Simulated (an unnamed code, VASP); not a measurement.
## One calculation of TeWSe, two programs

```xyz
3
Lattice="3.3147 0.0000 0.0000 -1.6573 2.8706 0.0000 0.0000 0.0000 26.2800" Properties=species:S:1:pos:R:3 pbc="T T T"
Se    1.6573    0.9569    7.2926
W     0.0000    1.9137    8.9341
Te    1.6573    0.9569   10.8286
```

Alike in both runs: task single point; functional PBEsol; dispersion D4; k mesh 12 × 12 × 1; occupations gaussian, width 0.04 eV; no spin polarisation.

```csv
,VASP,unnamed code
version,VASP 6.6.1,unnamed code
potentials or method,"VASP PAW PBE potentials, release 64 (Se, W_sv, Te), cutoff 400 eV","scalar-relativistic, plane waves, PAW"
valence electrons in the cell,26,46
```

```csv
,VASP,unnamed code,unnamed code less VASP
gap on the k mesh at the Fermi level (eV),1.46,1.46,-0.003
least direct gap on the mesh (eV),1.77,1.77,+0.004
rms of the force components (eV/Å),0.022,0.004,-0.0181
```

VASP's potentials were made for PBE, not for PBEsol, and the unnamed code warns of the same on its side. Atom by atom the forces differ by 0.023 eV/Å (rms over components). VASP's potentials hold 26 valence electrons a cell and the unnamed code's 46, so a difference there can come from the potentials and not from the codes. The unnamed code's warnings: vacuum below fermi.

Neither program's run includes spin-orbit coupling.

Run times:

- unnamed code: 9.4 s of wall time on 2 threads of an Arm Neoverse V2, started by `dft run input.yaml --threads 2 --pin off --max-ram 5120MiB --backend cpu --events-out ev --progress --plain --runs-dir out`.

Each time is that of a single run on a shared host, so it is rough. A run may also have computed things that aren't shown. The unnamed code was a development build.
